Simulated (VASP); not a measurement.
Here is a VASP 6.6.1 calculation.

Contents of INCAR:

```
PREC = Accurate
ENCUT = 520
EDIFF = 1E-6
ISMEAR = 0
SIGMA = 0.05
LREAL = F
LASPH = T
NELM = 60
ALGO = Normal
ISIF = 2
LWAVE = F
LCHARG = F
LDIPOL = T
IDIPOL = 3
DIPOL = 0.5 0.5 0.319
GGA = PE
IVDW = 12
NBANDS = 37
```

File KPOINTS:

```
regular mesh
0
Gamma
  8 7 1
```

Contents of POSCAR:

```
C11O
1.0
    3.6473242347      0.0000000000      0.0000000000
   -1.6658829406      3.9310150970      0.0000000000
    0.0000000000      0.0000000000     23.1809581692
C O
11 1
Direct
    0.5001799340      0.3333933113      0.1725554212
    0.4998200660      0.6666066887      0.1725554212
    0.5001799340      0.8333933113      0.2257231425
    0.4998200660      0.1666066887      0.2257231425
    0.5000212331      0.3353169669      0.2788716798
    0.4999787669      0.6646830331      0.2788716798
    0.5001286273      0.8366480408      0.3322552327
    0.4998713727      0.1633519592      0.3322552327
    0.4997623703      0.3544335274      0.3809574266
    0.5002376297      0.6455664726      0.3809574266
    0.4997623703      1.1044335274      0.5470420194
    0.4997623703      1.1044335274      0.4974323358
```

Potentials or basis: VASP PAW PBE potentials, release 64 (C, O).

Command:

```sh
$ cat potpaw_PBE.64/C/POTCAR potpaw_PBE.64/O/POTCAR > POTCAR
$ mpirun -np 1 vasp_std > vasp.out
```

(1) Predict the largest force.

(2) Estimate the dispersion energy per atom.

(3) What does it give for the band gap on the k mesh?

Results:

(1) 6.776 eV/Å.

(2) -0.108 eV.

(3) zero (bands 25 and 26 overlap by 0.72 eV).

Timing: the PBE+D3(BJ) single point behind this (12 atoms in its input) took 12 min on one MPI rank of Intel Xeon 6975P-C (Granite Rapids). The host was shared with other jobs.
